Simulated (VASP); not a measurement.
# AlP (F-43m) in VASP: a series of runs

Runs on AlP. Level: r2SCAN. Tasks: single point.

Program: VASP 6.6.1. These are calculated values, not measurements. Logs are shortened: lines on timing, memory, paths and dates and some standing lists are left out, and cuts for length are marked.

## 1. The cell of the first run

Symmetry: F-43m, No. 216, cubic system. The conventional cell has a = 5.487 Å, b = 5.487 Å, c = 5.487 Å, α = 90.00°, β = 90.00°, γ = 90.00°. P (site symmetry -43m) has 4 Al at 2.38 Å within 3.1 Å. Al (site symmetry -43m) has 4 P at 2.38 Å within 3.1 Å.

## 2. Single point, r2SCAN (20.65 Å³/atom)

Input file POSCAR:

```
AlP
1.0
    0.0000000000      2.7435501949      2.7435501949
    2.7435501949      0.0000000000      2.7435501949
    2.7435501949      2.7435501949      0.0000000000
P Al
1 1
Direct
    0.7500000000      0.7500000000      0.7500000000
    0.0000000000      0.0000000000      0.0000000000
```

Input file INCAR.step1:

```
SYSTEM = AlP
PREC = Accurate
ENCUT = 550
ISMEAR = -1
SIGMA = 0.05
LREAL = .FALSE.
LASPH = .TRUE.
NELM = 120
NBANDS = 11
GGA = PE
ALGO = Normal
EDIFF = 1E-5
LWAVE = .TRUE.
LCHARG = .FALSE.
GGA_COMPAT = .FALSE.
```

Input file INCAR.step2:

```
SYSTEM = AlP
PREC = Accurate
ENCUT = 550
EDIFF = 1E-6
ISMEAR = -1
SIGMA = 0.05
LREAL = .FALSE.
LASPH = .TRUE.
NELM = 120
ALGO = Normal
ISIF = 2
LWAVE = .FALSE.
LCHARG = .FALSE.
METAGGA = R2SCAN
LMIXTAU = .TRUE.
NBANDS = 11
ISTART = 1
GGA_COMPAT = .FALSE.
```

Input file KPOINTS:

```
Automatic mesh
0
G
  8 8 8
  0 0 0
```

Potentials or basis: VASP PAW PBE potentials, release 64 (P, Al).

Run with:

```
> cat potpaw_PBE.64/P/POTCAR potpaw_PBE.64/Al/POTCAR > POTCAR
> cp INCAR.step1 INCAR
> mpirun -np 1 vasp_std > vasp.out
> cp INCAR.step2 INCAR
> mpirun -np 1 vasp_std > vasp.out
```

OUTCAR:

```text
SYSTEM = AlP
   PREC = Accurate
   ENCUT = 550
   EDIFF = 1E-6
   ISMEAR = -1
   LREAL = .FALSE.
   LASPH = .TRUE.
   NELM = 120
   ISIF = 2
   METAGGA = R2SCAN
   ISTART = 1

 ion  position               nearest neighbor table
   1  0.750  0.750  0.750-   2 2.38   2 2.38   2 2.38   2 2.38
   2  0.000  0.000  0.000-   1 2.38   1 2.38   1 2.38   1 2.38

  LATTYP: Found a face centered cubic cell.
 ALAT       =     5.4871003898

  Lattice vectors:

 A1 = (   0.0000000000,   2.7435501949,   2.7435501949)
 A2 = (   2.7435501949,   0.0000000000,   2.7435501949)
 A3 = (   2.7435501949,   2.7435501949,   0.0000000000)

Analysis of symmetry for initial positions (statically):
=====================================================================
 Subroutine PRICEL returns:
 Original cell was already a primitive cell.

 Routine SETGRP: Setting up the symmetry group for a
 face centered cubic supercell.

 Subroutine GETGRP returns: Found 24 space group operations
 (whereof 24 operations were pure point group operations)
 out of a pool of 48 trial point group operations.

The static configuration has the point symmetry T_d .

Analysis of symmetry for dynamics (positions and initial velocities):
=====================================================================
 Subroutine PRICEL returns:
 Original cell was already a primitive cell.

 Routine SETGRP: Setting up the symmetry group for a
 face centered cubic supercell.

 Subroutine GETGRP returns: Found 24 space group operations
 (whereof 24 operations were pure point group operations)
 out of a pool of 48 trial point group operations.

The dynamic configuration has the point symmetry T_d .

 Subroutine INISYM returns: Found 24 space group operations
 (whereof 24 operations are pure point group operations),
 and found     1 'primitive' translations

----------------------------------------------------------------------------------------

                                     Primitive cell

  volume of cell :      41.3018

  direct lattice vectors                    reciprocal lattice vectors
     0.000000000  2.743550195  2.743550195    -0.182245618  0.182245618  0.182245618
     2.743550195  0.000000000  2.743550195     0.182245618 -0.182245618  0.182245618
     2.743550195  2.743550195  0.000000000     0.182245618  0.182245618 -0.182245618

  length of vectors
     3.879965895  3.879965895  3.879965895     0.315658669  0.315658669  0.315658669

  position of ions in fractional coordinates (direct lattice)
     0.750000000  0.750000000  0.750000000
     0.000000000  0.000000000  0.000000000

  ion indices of the primitive-cell ions
   primitive index   ion index
                 1           1
                 2           2

----------------------------------------------------------------------------------------

 KPOINTS: Automatic mesh

Automatic generation of k-mesh.
 Grid dimensions read from file:
 generate k-points for:    8    8    8

 Generating k-lattice:

  Cartesian coordinates                     Fractional coordinates (reciprocal lattice)
    -0.022780702  0.022780702  0.022780702     0.125000000  0.000000000  0.000000000
     0.022780702 -0.022780702  0.022780702     0.000000000  0.125000000  0.000000000
     0.022780702  0.022780702 -0.022780702     0.000000000  0.000000000  0.125000000

  Length of vectors
     0.039457334  0.039457334  0.039457334

  Shift w.r.t. Gamma in fractional coordinates (k-lattice)
     0.000000000  0.000000000  0.000000000

 Subroutine IBZKPT returns following result:
 ===========================================

 Found     29 irreducible k-points:

 Following reciprocal coordinates:
            Coordinates               Weight
  0.000000  0.000000  0.000000      1.000000
  0.125000  0.000000  0.000000      8.000000
  0.250000  0.000000  0.000000      8.000000
  0.375000  0.000000  0.000000      8.000000
  0.500000  0.000000  0.000000      4.000000
  0.125000  0.125000  0.000000      6.000000
[... 16 lines left out ...]
  0.500000  0.250000  0.125000     48.000000
 -0.375000  0.250000  0.125000     24.000000
 [... further k-points ...]
   k-points           NKPTS =     29   k-points in BZ     NKDIM =     29   number of bands    NBANDS=     11
   number of dos      NEDOS =    301   number of ions     NIONS =      2
   total plane-waves  NPLWV =  27000
   dimension x,y,z NGX =    30 NGY =   30 NGZ =   30
   dimension x,y,z NGXF=    60 NGYF=   60 NGZF=   60
   ions per type =               1   1
   NGX,Y,Z   is equivalent  to a cutoff of  12.85, 12.85, 12.85 a.u.
   NGXF,Y,Z  is equivalent  to a cutoff of  25.71, 25.71, 25.71 a.u.
 SYSTEM =  AlP
   PREC   = accura    normal or accurate (medium, high low for compatibility)
   ISTART =      1    job   : 0-new  1-cont  2-samecut
   ICHARG =      0    charge: 1-file 2-atom 10-const
   ISPIN  =      1    spin polarized calculation?
   LNONCOLLINEAR =      F non collinear calculations
   LSORBIT =      F    spin-orbit coupling
   LASPH  =      T    aspherical Exc in radial PAW
   ENCUT  =  550.0 eV  40.42 Ry    6.36 a.u.   7.42  7.42  7.42*2*pi/ulx,y,z
   NELM   =    120;   NELMIN=  2; NELMDL=  0     # of ELM steps
   EDIFF  = 0.1E-05   stopping-criterion for ELM
   LREAL  =      F    real-space projection
   EDIFFG = 0.1E-04   stopping-criterion for IOM
   NSW    =      0    number of steps for IOM
   IBRION =     -1    ionic relax: 0-MD 1-quasi-New 2-CG
   NFREE  =      0    steps in history (QN), initial steepest desc. (CG)
   ISIF   =      2    stress and relaxation
   ISYM   =      2    0-nonsym 1-usesym 2-fastsym
   POTIM  = 0.5000    time-step for ionic-motion
   TEBEG  =    0.0;   TEEND  =   0.0 temperature during run
   PSTRESS=    0.0 pullay stress
   NELECT =       8.0000    total number of electrons
   NUPDOWN=      -1.0000    fix difference up-down
   EMIN   =  10.00;   EMAX   =-10.00  energy-range for DOS
   EFERMI =   0.00;   METHOD = LEGACY
   ISMEAR =    -1;   SIGMA  =   0.05  broadening in eV -4-tet -1-fermi 0-gaus
   EFERMI_NEDOS =   21; number of points for ismear=-14 and -15
   IALGO  =     38    algorithm
   IMIX   =      4    mixing-type and parameters
     AMIX     =   0.40;   BMIX     =  1.00
     AMIX_MAG =   1.60;   BMIX_MAG =  1.00
  volume/ion in A,a.u.               =      20.65       139.36
  Fermi-wavevector in a.u.,A,eV,Ry     =   0.947215  1.789977 12.207369  0.897216
  Thomas-Fermi vector in A             =   2.075287
   LORBIT       =      0    0 simple, 1 ext, 2 COOP (PROOUT), +10 PAW based schemes
   METAGGA = R2SCAN    functional components
   LHFCALC =     F    Hartree Fock is set to
   AEXX    =    0.0000 exact exchange contribution
   IVDW    =     0    specifies the selected vdW correction
   LEPSILON=     F    determine dielectric tensor
   LRPA    =     F    only Hartree local field effects (RPA)
 non-spin polarized calculation
  energy-cutoff  :      550.00
  volume of cell :       41.30
 maximum number of plane-waves:      1243
 NGX is ok and might be reduce to    30
   NGX = 15   NGY = 15   NGZ = 15

 number of electron       8.0000000 magnetization

 Free energy of the ion-electron system (eV)
  ---------------------------------------------------
  ext. energy  EPLUGINS =         0.00000000
  ---------------------------------------------------
  free energy    TOTEN  =       -17.20888069 eV

  energy without entropy =      -17.20888069  energy(sigma->0) =      -17.20888069

 E-fermi :   5.2460     XC(G=0):  -9.5721

 val. band max:        4.2720492041   @ k =   0.0000   0.0000   0.0000
 cond. band min:       6.2090882901   @ k =   0.5000   0.5000   0.0000
 fundamental gap:      1.9370390860
 Fermi energy:         5.2459867812

 k-point     1 :       0.0000    0.0000    0.0000
  band No.  band energies     occupation
      1      -7.6304      2.00000
      2       4.2720      2.00000
      3       4.2720      2.00000
      4       4.2720      2.00000
      5       8.1385      0.00000
      6       9.2260      0.00000
      7       9.2260      0.00000
      8       9.2260      0.00000
      9      13.5655      0.00000
     10      13.5655      0.00000
     11      15.3567      0.00000

 k-point     2 :       0.1250    0.0000    0.0000
  band No.  band energies     occupation
      1      -7.4535      2.00000
      2       3.0641      2.00000
      3       4.1220      2.00000
      4       4.1220      2.00000
      5       8.4796      0.00000
      6       9.5189      0.00000
      7       9.5189      0.00000
      8       9.8301      0.00000
      9      13.0894      0.00000
     10      13.0894      0.00000
     11      15.9815      0.00000

 k-point     3 :       0.2500    0.0000    0.0000
  band No.  band energies     occupation
      1      -6.9567      2.00000
      2       1.0750      2.00000
      3       3.8210      2.00000
      4       3.8210      2.00000
      5       8.0615      0.00000
      6       9.8347      0.00000
      7       9.8347      0.00000
      8      11.7744      0.00000
      9      13.0923      0.00000
     10      13.0923      0.00000
     11      15.3710      0.00000

 k-point     4 :       0.3750    0.0000    0.0000
  band No.  band energies     occupation
      1      -6.2939      2.00000
      2      -0.6078      2.00000
      3       3.5779      2.00000
      4       3.5779      2.00000
      5       7.6777      0.00000
      6       9.6379      0.00000
      7       9.6379      0.00000
      8      13.0641      0.00000
      9      14.5514      0.00000
     10      14.5514      0.00000
     11      15.6558      0.00000
[... 239 lines left out ...]
 k-point    22 :       0.3750    0.2500    0.1250
  band No.  band energies     occupation
      1      -6.5368      2.00000
      2       0.7433      2.00000
      3       2.3623      2.00000
      4       3.3481      2.00000
      5       8.5246      0.00000
      6       9.5768      0.00000
      7      10.1612      0.00000
      8      11.5745      0.00000
      9      13.1750      0.00000
     10      15.7058      0.00000
     11      17.9790      0.00000

 k-point    23 :       0.5000    0.2500    0.1250
  band No.  band energies     occupation
      1      -5.9313      2.00000
      2      -0.3953      2.00000
      3       1.7922      2.00000
      4       2.9599      2.00000
      5       8.6292      0.00000
      6       9.5147      0.00000
      7      10.7910      0.00000
      8      11.8833      0.00000
      9      14.3586      0.00000
     10      16.3413      0.00000
     11      17.8105      0.00000

 k-point    24 :      -0.3750    0.2500    0.1250
  band No.  band energies     occupation
      1      -5.6033      2.00000
      2      -0.9642      2.00000
      3       1.6571      2.00000
      4       2.7688      2.00000
      5       8.6233      0.00000
      6       9.2451      0.00000
      7      11.6567      0.00000
      8      12.5012      0.00000
      9      13.8902      0.00000
     10      16.4345      0.00000
     11      17.7327      0.00000

 [... further k-points ...]

------------------------ aborting loop because EDIFF is reached ----------------------------------------

  FORCE on cell =-STRESS in cart. coord.  units (eV):
  Direction    XX          YY          ZZ          XY          YZ          ZX
  --------------------------------------------------------------------------------------
  -------------------------------------------------------------------------------------
  Total       -0.1844319     -0.1844319     -0.1844319      0.0000000      0.0000000     -0.0000000
  in kB       -7.1544768     -7.1544768     -7.1544768      0.0000000      0.0000000     -0.0000000
  external PRESSURE =      -7.1544768 kB  Pullay stress =       0.0000000 kB

 VOLUME and BASIS-vectors are now :
 -----------------------------------------------------------------------------
  energy-cutoff  :      550.00
  volume of cell :       41.30
      direct lattice vectors                 reciprocal lattice vectors
     0.000000000  2.743550195  2.743550195    -0.182245618  0.182245618  0.182245618
     2.743550195  0.000000000  2.743550195     0.182245618 -0.182245618  0.182245618
     2.743550195  2.743550195  0.000000000     0.182245618  0.182245618 -0.182245618

 POSITION                                       TOTAL-FORCE (eV/Angst)
 -----------------------------------------------------------------------------------
      4.11533      4.11533      4.11533         0.000000      0.000000      0.000000
      0.00000      0.00000      0.00000        -0.000000     -0.000000     -0.000000
 -----------------------------------------------------------------------------------
    total drift:                                0.000000      0.000000      0.000000

  FREE ENERGIE OF THE ION-ELECTRON SYSTEM (eV)
  ---------------------------------------------------
  free  energy   TOTEN  =       -17.2088806916 eV

  energy  without entropy=      -17.2088806915  energy(sigma->0) =      -17.20888069
```

Run time: 2 min. Hardware: 1 thread of Intel Xeon 8259CL, shared host; peak memory 0.17 GiB.

Results:

```yaml
Free_energy: -17.2089 eV
Pressure: -0.7 GPa
Band_gap_on_the_k_mesh: 1.94 eV (least direct gap 3.87 eV)
```

Caveat: the PAW data sets were made with another functional, which shifts forces and pressure a little. A k mesh can miss the band edges.

## 3. Single point, r2SCAN (21.06 Å³/atom)

This run uses another cell than the first one, of 21.06 Å³/atom.

Input file POSCAR:

```
AlP
1.0
    0.0000000000      2.7613659551      2.7613659551
    2.7613659551      0.0000000000      2.7613659551
    2.7613659551      2.7613659551      0.0000000000
P Al
1 1
Direct
    0.7500000000      0.7500000000      0.7500000000
    0.0000000000      0.0000000000      0.0000000000
```

Input file INCAR.step1:

```
ALGO = Normal
EDIFF = 1E-5
ENCUT = 550
GGA = PE
GGA_COMPAT = False
ISMEAR = -1
LASPH = True
LCHARG = False
LREAL = False
LWAVE = True
NBANDS = 11
NELM = 120
PREC = Accurate
SIGMA = 0.05
```

Input file INCAR.step2:

```
ALGO = Normal
EDIFF = 1E-6
ENCUT = 550
GGA_COMPAT = False
ISIF = 2
ISMEAR = -1
ISTART = 1
LASPH = True
LCHARG = False
LMIXTAU = True
LREAL = False
LWAVE = False
METAGGA = R2SCAN
NBANDS = 11
NELM = 120
PREC = Accurate
SIGMA = 0.05
```

Input file KPOINTS:

```
k-points
0
Gamma
  8 8 8
```

Potentials or basis: VASP PAW PBE potentials, release 64 (P, Al).

Run with:

```
> cat potpaw_PBE.64/P/POTCAR potpaw_PBE.64/Al/POTCAR > POTCAR
> cp INCAR.step1 INCAR
> mpirun -np 1 vasp_std > vasp.out
> cp INCAR.step2 INCAR
> mpirun -np 1 vasp_std > vasp.out
```

It took 89 s on 1 thread of Intel Xeon 8259CL, shared host; peak memory 0.17 GiB.

It converged, with:

```
Free energy            : -17.2010 eV
Pressure               : -2.4 GPa
Band gap on the k mesh : 1.97 eV (least direct gap 3.69 eV)
```

Levels at points of the mesh, in eV from the valence-band top:
| k point | band 1 | band 2 | band 3 | band 4 | band 5 | band 6 | band 7 | band 8 | band 9 |
| --- | --- | --- | --- | --- | --- | --- | --- | --- | --- |
| (0.00, 0.00, 0.00) | -11.79 | 0.00 | 0.00 | 0.00 | 3.69 | 4.92 | 4.92 | 4.92 | 9.27 |
| (0.50, 0.00, 0.00) | -10.13 | -5.52 | -0.77 | -0.77 | 3.19 | 5.21 | 5.21 | 8.84 | 12.06 |
| (0.50, 0.50, 0.00) | -9.48 | -5.32 | -2.11 | -2.11 | 1.97 | 2.85 | 11.68 | 11.68 | 12.62 |

Caveat: the PAW data sets were made with another functional, which shifts forces and pressure a little. A k mesh can miss the band edges.
